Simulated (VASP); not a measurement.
# Sn3Te2: single point with PBE

The system is Sn3Te2.

```
CELL_PARAMETERS angstrom
2.90469 -5.20634 0.00000
2.90469 5.20634 0.00000
0.00000 0.00000 7.85661
ATOMIC_POSITIONS crystal
Sn 0.80059 0.19941 0.50000
Sn 0.19941 0.80059 0.50000
Sn 0.50000 0.50000 0.50000
Te 0.00000 0.00000 0.23479
Te 0.00000 0.00000 0.76521
```

The cell was generated, and may not be a known phase.

```yaml
Program: VASP 6.6.1
Task: single point
Functional: PBE
Potentials_or_basis: VASP PAW PBE potentials, release 64 (Sn_d, Te)
Cutoff: 500 eV
k_mesh: 4 × 4 × 3
Occupations: gaussian, width 0.2 eV
Spin: no spin polarisation
```

| Item | Value |
| --- | --- |
| Pressure | 0.2 GPa |
| Largest force | 0.060 eV/Å |
| Band gap on the k mesh | zero (bands 27 and 28 overlap by 0.79 eV) |

Forces in eV/Å, atoms in the order of the input:
```
Sn   0.000  0.053  0.000
Sn   0.000 -0.053  0.000
Sn   0.000  0.000  0.000
Te   0.000  0.000 -0.060
Te   0.000  0.000  0.060
```

Stress tensor (GPa, compression positive):
```
0.03 0.00 0.00
0.00 0.09 0.00
0.00 0.00 0.33
```

Levels at points of the mesh, in eV from the Fermi level:
| k point | band 24 | band 25 | band 26 | band 27 | band 28 | band 29 | band 30 | band 31 |
| --- | --- | --- | --- | --- | --- | --- | --- | --- |
| (0.00, 0.00, 0.00) | -2.80 | -2.65 | -1.97 | -1.66 | -0.08 | 0.23 | 0.86 | 1.14 |
| (0.50, 0.00, 0.00) | -1.92 | -1.59 | -1.32 | 0.00 | 0.71 | 1.10 | 1.15 | 1.70 |
| (0.50, 0.50, 0.00) | -1.76 | -1.43 | -1.17 | -0.95 | -0.14 | 0.61 | 1.99 | 2.12 |

Run time: 110 s on 1 thread of Intel Xeon 8481C, on a shared host, peak memory 0.41 GiB.

Caveat: semilocal functionals underestimate gaps, and a narrow one can read as zero; spin-orbit coupling is left out, which moves the levels of the heavy elements; this functional lacks dispersion, which binds layers or chains, so the pressure and a relaxed spacing across them are unreliable.
